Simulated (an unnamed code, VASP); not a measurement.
## C11O in VASP and in the unnamed code

File INCAR:

```
PREC = Accurate ; ENCUT = 520
EDIFF = 1E-6 ; ISMEAR = 0
SIGMA = 0.05 ; LREAL = False
LASPH = True ; NELM = 100
ALGO = Normal ; ISIF = 2
LWAVE = False ; LCHARG = False
LDIPOL = True ; IDIPOL = 3
DIPOL = 0.5 0.5 0.322 ; GGA = PE
IVDW = 12 ; NBANDS = 37
```

The input KPOINTS:

```
Automatic mesh
0
Gamma
  8 7 1
```

File POSCAR:

```
C11O
1.0
    3.6473242347      0.0000000000      0.0000000000
   -1.6658829406      3.9310150970      0.0000000000
    0.0000000000      0.0000000000     23.1809581692
C O
11 1
Direct
    0.5001799340      0.3333933113      0.1725554212
    0.4998200660      0.6666066887      0.1725554212
    0.5001799340      0.8333933113      0.2257231425
    0.4998200660      0.1666066887      0.2257231425
    0.5000212331      0.3353169669      0.2788716798
    0.4999787669      0.6646830331      0.2788716798
    0.5001286273      0.8366480408      0.3322552327
    0.4998713727      0.1633519592      0.3322552327
    0.4997623703      0.3544335274      0.3809574266
    0.5002376297      0.6455664726      0.3809574266
    1.2497623703      0.3544335274      0.5686114471
    1.2497623703      0.3544335274      0.5190017635
```

Input for the unnamed code:

```yaml
crystal:
  lattice:
    - [3.6473242347, 0.0, 0.0]
    - [-1.6658829406, 3.931015097, 0.0]
    - [0.0, 0.0, 23.1809581692]
  atoms:
    - { symbol: C, position: [0.500179934, 0.3333933113, 0.1725554212] }
    - { symbol: C, position: [0.499820066, 0.6666066887, 0.1725554212] }
    - { symbol: C, position: [0.500179934, 0.8333933113, 0.2257231425] }
    - { symbol: C, position: [0.499820066, 0.1666066887, 0.2257231425] }
    - { symbol: C, position: [0.5000212331, 0.3353169669, 0.2788716798] }
    - { symbol: C, position: [0.4999787669, 0.6646830331, 0.2788716798] }
    - { symbol: C, position: [0.5001286273, 0.8366480408, 0.3322552327] }
    - { symbol: C, position: [0.4998713727, 0.1633519592, 0.3322552327] }
    - { symbol: C, position: [0.4997623703, 0.3544335274, 0.3809574266] }
    - { symbol: C, position: [0.5002376297, 0.6455664726, 0.3809574266] }
    - { symbol: O, position: [1.2497623703, 0.3544335274, 0.5190017635] }
    - { symbol: C, position: [1.2497623703, 0.3544335274, 0.5686114471] }
basis:
  ecutwfc: 420
kpoints:
  mp_grid: { grid: [8, 7, 1] }
hamiltonian:
  xc: pbe
  pseudopotentials: { kind: paw, paw: { folder: soft_1 } }
  dispersion: d3bj
scf:
  occupations: { method: gaussian, width: 0.05 }
output:
  forces: true
  eigenvalues: true
  write_density: true
  write_potential: true
  elf: true
  volumetric_format: npy
efield:
  axis: 3
  dipole_correction: true
  ramp_width: 0.04
```

Alike in both runs: task single point; functional PBE; dispersion D3(BJ); k mesh 8 × 7 × 1; occupations gaussian, width 0.05 eV; no spin polarisation.

```csv
,VASP,unnamed code
version,VASP 6.6.1,unnamed code
potentials or method,"VASP PAW PBE potentials, release 64 (C, O)","scalar-relativistic, plane waves, PAW"
plane-wave cutoff (eV),520,420
valence electrons in the cell,50,50
```

```csv
,VASP,unnamed code,unnamed code less VASP
gap on the k mesh at the Fermi level (eV),none,none,-
rms of the force components (eV/Å),1.634,1.671,+0.0370
```

A gap of «none» marks a metal or a gap that the smearing closes. The unnamed code's warnings: xc potential rough in thin density.

Noted on VASP's run: the standard files for N, O and F lose accuracy on very short bonds.

How long it took:

|  | VASP | unnamed code |
| --- | --- | --- |
| wall time | not given | 47 s |
| run on | 1 core | 1 thread |
| processor | virtual AMD Turin | Arm Neoverse V2 |
| launch command | `mpirun -np 1 vasp_std > vasp.out` | `dft run input.yaml --threads 1 --pin off --max-ram 3072MiB --backend cpu --events-out ev --progress --plain --runs-dir out` |

Each run was timed once on a shared host, so it is rough. A time includes anything else that the run computed. The unnamed code was a development build. These times show the scale of the cost.
